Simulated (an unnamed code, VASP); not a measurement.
# One calculation of Cd, two programs

The input INCAR:

```
SYSTEM = Cd
PREC     = Accurate       ! precision mode
ENCUT    = 520            ! plane-wave cutoff, eV
EDIFF    = 1E-6           ! SCF threshold, eV
ISMEAR   = -1             ! smearing method
SIGMA    = 0.1            ! smearing width, eV
LREAL    = .FALSE.        ! projectors in reciprocal space
LASPH    = .TRUE.         ! aspherical terms in the spheres
NELM     = 60             ! most SCF steps
ALGO     = Normal         ! electronic algorithm
ISIF     = 2              ! what is computed and relaxed
LWAVE    = .FALSE.        ! write WAVECAR
LCHARG   = .FALSE.        ! write CHGCAR
GGA      = PE             ! functional
NBANDS   = 19             ! bands
```

Contents of KPOINTS:

```
Automatic mesh
0
G
  15 15 7
  0 0 0
```

File POSCAR:

```
Cd
1.0
   -2.2416970627      1.9006090117      1.4969460882
    1.9006090117     -2.2416970627      1.4969460882
    4.2981683794      4.2981683794     -2.1216494783
Cd
2
Direct
    0.8748007456      0.1251992544      0.0000000000
    0.8751992544      0.1248007456      0.5000000000
```

Input for the unnamed code:

```yaml
crystal:
  lattice:
    - [-2.2416970627, 1.9006090117, 1.4969460882]
    - [1.9006090117, -2.2416970627, 1.4969460882]
    - [4.2981683794, 4.2981683794, -2.1216494783]
  atoms:
    - { symbol: Cd, position: [0.8748007456, 0.1251992544, 0.0] }
    - { symbol: Cd, position: [0.8751992544, 0.1248007456, 0.5] }
hamiltonian:
  xc: pbe
  pseudopotentials:
    kind: paw
    paw:
      Cd: "pseudopotentials/Cd.paw"
basis:
  ecutwfc: 420
  fft_grid_basis: typed
kpoints:
  mp_grid: { grid: [15, 15, 7], shift: [0, 0, 0] }
magnetization:
  spin_polarized: false
scf:
  occupations: { method: fermi_dirac, width: 0.1 }
  lower_state_search: "off"
output:
  stress: true
```

Alike in both runs: task single point; functional PBE; k mesh 15 × 15 × 7; occupations fermi-dirac, width 0.1 eV; no spin polarisation.

|  | VASP | unnamed code |
| --- | --- | --- |
| version | VASP 6.6.1 | unnamed code |
| potentials or method | VASP PAW PBE potentials, release 64 (Cd) | plane waves (420 eV) with PAW, scalar-relativistic |
| plane-wave cutoff (eV) | 520 | 420 |
| valence electrons in the cell | 24 | 40 |

|  | VASP | unnamed code | unnamed code less VASP |
| --- | --- | --- | --- |
| pressure (GPa) | -2.5 | -2.7 | -0.18 |
| traceless stress, the component that is largest in VASP (GPa) | -0.60 | -0.67 | -0.071 |

VASP's potentials hold 24 valence electrons a cell and the unnamed code's 40, so a difference there can come from the potentials and not from the codes.

How long it took:

|  | unnamed code | VASP |
| --- | --- | --- |
| wall time | 22 s | not given |
| run on | 1 thread | 1 core |
| processor | Intel Xeon Platinum 8259CL (Skylake/Cascade Lake) | AMD EPYC 9R45 (Zen 5) |
| launch command | `dft run input.yaml --threads 1 --pin off --max-ram 3584MiB --backend cpu --events-out ev --progress --plain --runs-dir out` | `mpirun -np 1 vasp_std > vasp.out` |

Each time is that of a single run on a shared host, so it is rough. A time includes anything else that the run computed. The unnamed code was a development build.
